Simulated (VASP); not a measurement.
## MoS2: single point with LDA+U

MoS2:

```
Mo S
1.0
     1.58150   -0.91308   12.24666
    -1.58150   -0.91308   12.24666
     0.00000   -3.65232   12.24666
Mo S
2 4
Direct
  0.00000 0.00000 0.00000
  0.00000 0.00000 0.50000
  0.74840 0.74840 0.62580
  0.58490 0.58490 0.70755
  0.74840 0.74840 0.12580
  0.58490 0.58490 0.20755
```

```
Program                : VASP 6.6.1
Task                   : single point
Functional             : LDA
Potentials or basis    : VASP PAW LDA potentials, release 64 (Mo_sv, S)
Cutoff                 : 520 eV
k mesh                 : 7 × 7 × 7
Occupations            : gaussian, width 0.05 eV
Spin                   : collinear spin, zero start
Starting moments       : [0.0, 0.0, 0.0, 0.0, 0.0, 0.0] μB
Hubbard terms          : Mo d U = 3.0 eV
Dipole correction      : no
Second try             : timeout
Further INCAR settings : ALGO = Normal; EDIFF = 1e-06; NBANDS = 39
```

* Pressure: 3.3 GPa
* Largest force: 1.038 eV/Å
* Band gap on the k mesh: 0.89 eV
* Net moment: 0.00 μB per cell
* Valence electrons inside the program's atomic spheres: Mo 12.55; S 3.72

Forces on the atoms (eV/Å):
```
Mo   0.000  0.000 -0.002
Mo   0.000  0.000 -0.002
S    0.000  0.000  1.038
S    0.000  0.000 -1.036
S    0.000  0.000  1.038
S    0.000  0.000 -1.036
```

Stress tensor (GPa, compression positive):
```
0.87 0.00 0.00
0.00 0.87 0.00
0.00 0.00 8.16
```

Levels at points of the mesh, in eV from the valence-band top:
Spin up:
| k point | band 23 | band 24 | band 25 | band 26 | band 27 | band 28 | band 29 | band 30 |
| --- | --- | --- | --- | --- | --- | --- | --- | --- |
| (0.00, 0.00, 0.00) | -2.60 | -1.33 | -1.22 | 0.00 | 1.90 | 1.90 | 1.99 | 1.99 |
Spin down:
```tsv
k point	band 24	band 25	band 26	band 27	band 28	band 29
(0.00, 0.00, 0.00)	-1.33	-1.22	0.00	1.90	1.90	1.99
```

Eigenvalues of the final occupation matrices:
| site | spin | trace | eigenvalues |
| --- | --- | --- | --- |
| site 1 d | 1 | 2.03 | 0.40 0.40 0.40 0.40 0.43 |
| site 1 d | 2 | 2.03 | 0.40 0.40 0.40 0.40 0.43 |
| site 2 d | 1 | 2.03 | 0.40 0.40 0.40 0.40 0.43 |
| site 2 d | 2 | 2.03 | 0.40 0.40 0.40 0.40 0.43 |

Run time: 17 min on 8 MPI ranks on AMD EPYC 7R13 Processor (Zen 3) (shared host), peak memory 1.4 GiB a rank.

Caveat: the stress differs along the axes, from 1 to 8 GPa; forces of over 1 eV/Å act on the atoms, so gaps and moduli don't describe the material at rest. A k mesh can miss the band edges.
